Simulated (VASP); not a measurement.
# CrB5 (F-43m) in VASP: a series of runs

The runs below take CrB5 through single point, relaxation of cell and atoms, with PBE.

Everything below comes from runs of VASP 6.6.1. Logs are shortened: lines on timing, memory, paths and dates and some standing lists are left out, and cuts for length are marked.

### 1 The cell of the first run

Symmetry: F-43m, No. 216, cubic system. Conventional cell: a = 5.865 Å, b = 5.865 Å, c = 5.865 Å, α = 90.00°, β = 90.00°, γ = 90.00°. Cr (site symmetry -43m) has 16 B at 2.43 to 2.54 Å within 3.2 Å. B (site symmetry -43m) has 12 B at 2.43 Å and 4 Cr at 2.54 Å within 3.2 Å. Within 2.7 Å of B (site symmetry 3m) lie 9 B at 2.07 to 2.43 Å and 3 Cr at 2.43 Å.

The cell was generated, and may not be a known phase.

### 2 Single point, PBE, collinear spin, ferromagnetic start

Contents of INCAR:

```
  PREC = Accurate
  ENCUT = 520
  EDIFF = 1E-7
  ISMEAR = 0
  SIGMA = 0.1
  LREAL = F
  LASPH = T
  NELM = 150
  ALGO = Normal
  ISIF = 2
  LWAVE = F
  LCHARG = T
  ISPIN = 2
  MAGMOM = 3 0 0 0 0 0
  LORBIT = 11
  LMAXMIX = 4
  GGA = PE
  LELF = T
  LVHAR = T
  NBANDS = 26
```

Contents of KPOINTS:

```
Automatic mesh
0
Gamma
  6 6 6
```

Contents of POSCAR:

```
CrB5
1.0
    0.0000000000      2.9324166500      2.9324166500
    2.9324166500      0.0000000000      2.9324166500
    2.9324166500      2.9324166500      0.0000000000
Cr B
1 5
Direct
    0.0000000000      0.0000000000      0.0000000000
    0.2500000000      0.2500000000      0.2500000000
    0.1250000000      0.6250000000      0.6250000000
    0.6250000000      0.6250000000      0.6250000000
    0.6250000000      0.1250000000      0.6250000000
    0.6250000000      0.6250000000      0.1250000000
```

Potentials or basis: VASP PAW PBE potentials, release 64 (Cr_pv, B).

Command:

```console
$ cat potpaw_PBE.64/Cr_pv/POTCAR potpaw_PBE.64/B/POTCAR > POTCAR
$ mpirun -np 1 vasp_std > vasp.out
```

OUTCAR:

```text
PREC = Accurate
   ENCUT = 520
   EDIFF = 1E-7
   ISMEAR = 0
   LREAL = F
   LASPH = T
   NELM = 150
   ISIF = 2
   ISPIN = 2
   LORBIT = 11
   GGA = PE

 ion  position               nearest neighbor table
   1  0.000  0.000  0.000-   4 2.43   5 2.43   6 2.43   3 2.43   4 2.43   6 2.43   3 2.43   4 2.43
                             5 2.43   3 2.43   5 2.43   6 2.43   2 2.54   2 2.54   2 2.54   2 2.54
   2  0.250  0.250  0.250-   1 2.54   1 2.54   1 2.54   1 2.54
   3  0.125  0.625  0.625-   4 2.07   6 2.07   5 2.07   4 2.07   5 2.07   6 2.07   1 2.43   1 2.43
                             1 2.43
   4  0.625  0.625  0.625-   3 2.07   5 2.07   6 2.07   6 2.07   5 2.07   3 2.07   1 2.43   1 2.43
                             1 2.43
   5  0.625  0.125  0.625-   4 2.07   6 2.07   3 2.07   4 2.07   6 2.07   3 2.07   1 2.43   1 2.43
                             1 2.43
   6  0.625  0.625  0.125-   4 2.07   3 2.07   4 2.07   5 2.07   5 2.07   3 2.07   1 2.43   1 2.43
                             1 2.43

  LATTYP: Found a face centered cubic cell.
 ALAT       =     5.8648333000

  Lattice vectors:

 A1 = (   0.0000000000,   2.9324166500,   2.9324166500)
 A2 = (   2.9324166500,   0.0000000000,   2.9324166500)
 A3 = (   2.9324166500,   2.9324166500,   0.0000000000)

Analysis of symmetry for initial positions (statically):
=====================================================================
 Subroutine PRICEL returns:
 Original cell was already a primitive cell.

 Routine SETGRP: Setting up the symmetry group for a
 face centered cubic supercell.

 Subroutine GETGRP returns: Found 24 space group operations
 (whereof 24 operations were pure point group operations)
 out of a pool of 48 trial point group operations.

The static configuration has the point symmetry T_d .

Analysis of symmetry for dynamics (positions and initial velocities):
=====================================================================
 Subroutine PRICEL returns:
 Original cell was already a primitive cell.

 Routine SETGRP: Setting up the symmetry group for a
 face centered cubic supercell.

 Subroutine GETGRP returns: Found 24 space group operations
 (whereof 24 operations were pure point group operations)
 out of a pool of 48 trial point group operations.

The dynamic configuration has the point symmetry T_d .

Analysis of structural, dynamic, and magnetic symmetry:
=====================================================================
 Subroutine PRICEL returns:
 Original cell was already a primitive cell.

 Routine SETGRP: Setting up the symmetry group for a
[... 141 lines left out ...]
   NGX = 15   NGY = 15   NGZ = 15

 number of electron      26.9999996 magnetization       0.0049398

 number of electron      26.9999996 magnetization      -0.0000804

 Free energy of the ion-electron system (eV)
  ---------------------------------------------------
  ext. energy  EPLUGINS =         0.00000000
  ---------------------------------------------------
  free energy    TOTEN  =       -38.14529577 eV

  energy without entropy =      -38.13525679  energy(sigma->0) =      -38.14027628

 E-fermi :   8.0928     XC(G=0): -12.2726

 val. band max:        8.0675846568   @ k =  -0.3333   0.3333   0.0000
 cond. band min:       8.2770138310   @ k =  -0.3333   0.5000   0.1667
 fundamental gap:      0.2094291742
 Fermi energy:         8.0927506456

 spin component 1

 k-point     1 :       0.0000    0.0000    0.0000
  band No.  band energies     occupation
      1     -35.1998      1.00000
      2     -35.1998      1.00000
      3     -35.1998      1.00000
      4      -6.8711      1.00000
      5       0.3724      1.00000
      6       2.1263      1.00000
[... 437 lines left out ...]
     24      14.4335      0.00000
     25      15.2969      0.00000
 Fermi energy:         8.0927506456

 spin component 2

 k-point     1 :       0.0000    0.0000    0.0000
  band No.  band energies     occupation
      1     -35.1999      1.00000
      2     -35.1999      1.00000
      3     -35.1999      1.00000
      4      -6.8711      1.00000
      5       0.3724      1.00000
      6       2.1263      1.00000
[... 437 lines left out ...]
     24      14.4335      0.00000
     25      15.3336      0.00000
 [bands above 25 left out]

------------------------ aborting loop because EDIFF is reached ----------------------------------------

  FORCE on cell =-STRESS in cart. coord.  units (eV):
  Direction    XX          YY          ZZ          XY          YZ          ZX
  --------------------------------------------------------------------------------------
  -------------------------------------------------------------------------------------
  Total      -13.9384865    -13.9384865    -13.9384865     -0.0000000     -0.0000000      0.0000000
  in kB     -442.8117904   -442.8117904   -442.8117904     -0.0000000     -0.0000000      0.0000000
  external PRESSURE =    -442.8117904 kB  Pullay stress =       0.0000000 kB

 VOLUME and BASIS-vectors are now :
 -----------------------------------------------------------------------------
  energy-cutoff  :      520.00
  volume of cell :       50.43
      direct lattice vectors                 reciprocal lattice vectors
     0.000000000  2.932416650  2.932416650    -0.170507830  0.170507830  0.170507830
     2.932416650  0.000000000  2.932416650     0.170507830 -0.170507830  0.170507830
     2.932416650  2.932416650  0.000000000     0.170507830  0.170507830 -0.170507830

 POSITION                                       TOTAL-FORCE (eV/Angst)
 -----------------------------------------------------------------------------------
      0.00000      0.00000      0.00000         0.000000      0.000000      0.000000
      1.46621      1.46621      1.46621         0.000000      0.000000      0.000000
      3.66552      2.19931      2.19931         0.012584     -0.012584     -0.012584
      3.66552      3.66552      3.66552         0.012584      0.012584      0.012584
      2.19931      3.66552      2.19931        -0.012584      0.012584     -0.012584
      2.19931      2.19931      3.66552        -0.012584     -0.012584      0.012584
 -----------------------------------------------------------------------------------
    total drift:                               -0.000000     -0.000000     -0.000000

  FREE ENERGIE OF THE ION-ELECTRON SYSTEM (eV)
  ---------------------------------------------------
  free  energy   TOTEN  =       -38.1452957697 eV

  energy  without entropy=      -38.1352567886  energy(sigma->0) =      -38.14027628

 total charge

# of ion       s       p       d       tot
------------------------------------------
    1        0.262   6.306   4.280  10.848
    2        0.750   0.708   0.000   1.457
    3        0.626   0.984   0.000   1.610
    4        0.626   0.984   0.000   1.610
    5        0.626   0.984   0.000   1.610
    6        0.626   0.984   0.000   1.610
--------------------------------------------------
tot          3.516  10.950   4.280  18.745

 magnetization (x)

# of ion       s       p       d       tot
------------------------------------------
    1       -0.000  -0.000  -0.000  -0.000
    2       -0.000   0.000   0.000  -0.000
    3        0.000   0.000   0.000   0.000
    4        0.000   0.000   0.000   0.000
    5        0.000   0.000   0.000   0.000
    6        0.000   0.000   0.000   0.000
--------------------------------------------------
tot         -0.000   0.000  -0.000  -0.000
```

OSZICAR:

```text
N       E                     dE             d eps       ncg     rms          rms(c)
DAV:   1     0.170760754259E+03    0.17076E+03   -0.13004E+04  1664   0.103E+03
DAV:   2    -0.326602645169E+02   -0.20342E+03   -0.19254E+03  1802   0.286E+02
DAV:   3    -0.421757223737E+02   -0.95155E+01   -0.92078E+01  2162   0.608E+01
DAV:   4    -0.423482652966E+02   -0.17254E+00   -0.17166E+00  1968   0.765E+00
DAV:   5    -0.423517184187E+02   -0.34531E-02   -0.34507E-02  2310   0.993E-01    0.255E+01
DAV:   6    -0.616494689933E+02   -0.19298E+02   -0.88492E+01  1782   0.744E+01    0.538E+01
DAV:   7    -0.379370494863E+02    0.23712E+02   -0.81182E+01  1862   0.855E+01    0.713E+00
DAV:   8    -0.381811084747E+02   -0.24406E+00   -0.29386E+00  1906   0.865E+00    0.352E+00
DAV:   9    -0.381610958504E+02    0.20013E-01   -0.40796E-02  2222   0.130E+00    0.255E+00
DAV:  10    -0.381453205527E+02    0.15775E-01   -0.34264E-02  1998   0.141E+00    0.922E-01
DAV:  11    -0.381454693845E+02   -0.14883E-03   -0.32769E-03  2076   0.329E-01    0.360E-01
DAV:  12    -0.381452834347E+02    0.18595E-03   -0.75496E-04  2074   0.178E-01    0.162E-01
DAV:  13    -0.381452969337E+02   -0.13499E-04   -0.47643E-05  2058   0.539E-02    0.412E-02
DAV:  14    -0.381452954608E+02    0.14729E-05   -0.31690E-06  2124   0.119E-02    0.156E-02
DAV:  15    -0.381452953568E+02    0.10393E-06   -0.29944E-06  1978   0.121E-02    0.613E-03
DAV:  16    -0.381452956945E+02   -0.33770E-06   -0.37809E-07  1856   0.396E-03    0.159E-03
DAV:  17    -0.381452957697E+02   -0.75127E-07   -0.41746E-08  1090   0.131E-03
   1 F= -.38145296E+02 E0= -.38140276E+02  d E =-.100390E-01  mag=    -0.0000
```

Wall time 84 s (1 thread of Intel Xeon 8259CL, shared host); peak memory 0.21 GiB.

What came out:

* Free energy: -38.1453 eV
* Pressure: -44.3 GPa
* Net moment: 0.00 μB per cell
* Valence electrons inside the program's atomic spheres: Cr 10.85; B 1.46, 1.61 (each value once)

Caveat: the cell stands under tension; the moments typed at the start vanished in this run.

### 3 Relaxation of cell and atoms, PBE

This run uses another cell than the first one, of 6.59 Å³/atom.

Contents of INCAR:

```
SYSTEM = CrB5
PREC = Accurate
ENCUT = 600
EDIFF = 1E-7
ISMEAR = 0
SIGMA = 0.1
LREAL = .False.
LASPH = .True.
NELM = 80
ALGO = Normal
ISIF = 3
LWAVE = .False.
LCHARG = .False.
GGA = PE
IBRION = 2
NSW = 100
EDIFFG = -0.01
```

Contents of KPOINTS:

```
Automatic mesh
0
Gamma
  12 12 12
  0 0 0
```

Contents of POSCAR:

```
CrB5
1.0
    0.0000000000      2.7034850031      2.7034850031
    2.7034850031      0.0000000000      2.7034850031
    2.7034850031      2.7034850031      0.0000000000
Cr B
1 5
Direct
    0.0000000000      0.0000000000      0.0000000000
    0.7500000000      0.7500000000      0.7500000000
    0.3753991765      0.3753991765      0.8738024706
    0.3753991765      0.8738024706      0.3753991765
    0.8738024706      0.3753991765      0.3753991765
    0.3753991765      0.3753991765      0.3753991765
```

Potentials or basis: VASP PAW PBE potentials, release 64 (Cr_pv, B).

Command:

```console
$ cat potpaw_PBE.64/Cr_pv/POTCAR potpaw_PBE.64/B/POTCAR > POTCAR
$ mpirun -np 1 vasp_std > vasp.out
```

It took 3 min on 1 thread of Intel Xeon 8259CL, shared host; peak memory 0.22 GiB.

It converged, with:

```
Free energy                           : -40.0018 eV
Relaxed volume                        : 6.57 Å³/atom
Relaxed cell                          : a = 3.821 Å, b = 3.821 Å, c = 3.821 Å, α = 60.00°, β = 60.00°, γ = 60.00°
Space group after relaxing (to 0.1 Å) : F-43m (No. 216)
Energy gained by relaxing             : 0.0 meV/atom
Ionic steps                           : 3
Pressure after relaxing               : 0.0 GPa
Band gap on the k mesh                : zero (an odd number of electrons rules out a gap without spin polarisation)
```

Forces in eV/Å, atoms in the order of the input:
```
Cr   0.000  0.000  0.000
B    0.000  0.000  0.000
B   -0.002 -0.002  0.002
B   -0.002  0.002 -0.002
B    0.002 -0.002 -0.002
B    0.002  0.002  0.002
```

The path:
| step | energy change (eV) | largest force (eV/Å) | pressure (GPa) | volume (Å³) |
| --- | --- | --- | --- | --- |
| 1 | 0.0000 | 0.0052 | -0.64 | 39.52 |
| 2 | -0.0001 | 0.0009 | 0.49 | 39.37 |
| 3 | -0.0002 | 0.0030 | -0.01 | 39.43 |

Final structure:
```
CELL_PARAMETERS angstrom
0.00000 2.70153 2.70153
2.70153 0.00000 2.70153
2.70153 2.70153 0.00000
ATOMIC_POSITIONS crystal
Cr 0.00000 0.00000 0.00000
B 0.75000 0.75000 0.75000
B 0.37541 0.37541 0.87376
B 0.37541 0.87376 0.37541
B 0.87376 0.37541 0.37541
B 0.37541 0.37541 0.37541
```

Levels at points of the mesh, in eV from the Fermi level:
```
           k point  band 12  band 13  band 14  band 15  band 16  band 17
(0.00, 0.00, 0.00)    -3.15    -3.15    -2.72     1.73     1.73     1.73
(0.50, 0.00, 0.00)    -2.58    -2.58     1.16     1.86     1.86     2.33
(0.50, 0.50, 0.00)    -2.01    -1.01     0.36     1.90     2.86     2.99
```

Caveat: the run has no spin polarisation.

### 4 Relaxation of cell and atoms, PBE, collinear spin, ferromagnetic start

Contents of INCAR:

```
PREC = Accurate
ENCUT = 600
EDIFF = 1E-6
ISMEAR = 0
SIGMA = 0.1
LREAL = False
LASPH = True
NELM = 150
ALGO = Normal
ISIF = 3
LWAVE = False
LCHARG = False
ISPIN = 2
MAGMOM = 3 0 0 0 0 0
LORBIT = 11
LMAXMIX = 4
GGA = PE
IBRION = 2
NSW = 90
EDIFFG = -0.04
```

Contents of KPOINTS:

```
regular mesh
0
Gamma
  6 6 6
```

Contents of POSCAR:

```
CrB5
1.0
    0.0000000000      2.9324166500      2.9324166500
    2.9324166500      0.0000000000      2.9324166500
    2.9324166500      2.9324166500      0.0000000000
Cr B
1 5
Direct
    0.0000000000      0.0000000000      0.0000000000
    0.2500000000      0.2500000000      0.2500000000
    0.1250000000      0.6250000000      0.6250000000
    0.6250000000      0.6250000000      0.6250000000
    0.6250000000      0.1250000000      0.6250000000
    0.6250000000      0.6250000000      0.1250000000
```

Command:

```console
$ cat potpaw_PBE.64/Cr_pv/POTCAR potpaw_PBE.64/B/POTCAR > POTCAR
$ mpirun -np 1 vasp_std > vasp.out
```

Wall time 5.7 min (1 thread of Intel Xeon 8259CL, shared host); peak memory 0.26 GiB.

Results (log left out):

```
Free energy                                           : -40.0110 eV
Relaxed volume                                        : 6.60 Å³/atom
Relaxed cell                                          : a = 3.826 Å, b = 3.826 Å, c = 3.826 Å, α = 60.00°, β = 60.00°, γ = 60.00°
Space group after relaxing (to 0.1 Å)                 : F-43m (No. 216)
Energy gained by relaxing                             : 310.4 meV/atom
Ionic steps                                           : 5
Pressure after relaxing                               : -0.9 GPa
Net moment                                            : 0.00 μB per cell
Valence electrons inside the program's atomic spheres : Cr 11.44; B 1.62, 1.85 (each value once)
```

Step by step:
| step | energy change (eV) | largest force (eV/Å) | pressure (GPa) | volume (Å³) |
| --- | --- | --- | --- | --- |
| 1 | 0.0000 | 0.0220 | -44.15 | 50.43 |
| 2 | -1.3814 | 0.2017 | 40.75 | 35.34 |
| 3 | -1.8621 | 0.1011 | -0.28 | 39.51 |
| 4 | -1.8614 | 0.1047 | 1.30 | 39.31 |
| 5 | -1.8626 | 0.0094 | -0.93 | 39.60 |

Final structure:
```
CELL_PARAMETERS angstrom
0.00000 2.70529 2.70529
2.70529 0.00000 2.70529
2.70529 2.70529 0.00000
ATOMIC_POSITIONS crystal
Cr 0.00000 0.00000 0.00000
B 0.25000 0.25000 0.25000
B 0.12632 0.62456 0.62456
B 0.62456 0.62456 0.62456
B 0.62456 0.12632 0.62456
B 0.62456 0.62456 0.12632
```

Levels at points of the mesh, in eV from the Fermi level:
Spin up:
```csv
k point,band 10,band 11,band 12,band 13,band 14,band 15,band 16,band 17,band 18,band 19
"(0.00, 0.00, 0.00)",-4.93,-3.08,-3.08,-3.08,-2.65,1.81,1.81,1.81,3.02,3.02
"(0.50, 0.00, 0.00)",-5.50,-3.14,-2.51,-2.51,1.24,1.91,1.91,2.38,4.08,4.08
"(0.50, 0.50, 0.00)",-2.69,-1.94,-1.94,-0.94,0.42,1.98,2.93,2.93,3.04,4.97
```
Spin down:
```
           k point  band 12  band 13  band 14  band 15  band 16  band 17
(0.00, 0.00, 0.00)    -3.08    -3.08    -2.65     1.81     1.81     1.81
(0.50, 0.00, 0.00)    -2.51    -2.51     1.24     1.91     1.91     2.38
(0.50, 0.50, 0.00)    -1.94    -0.94     0.42     1.98     2.93     2.93
```

Caveat: the volume moved by over 15 % at a fixed basis, so the end points are rough; the moments typed at the start vanished in this run.

The gap in the log of VASP goes by the Fermi energy; the results here count the filled bands.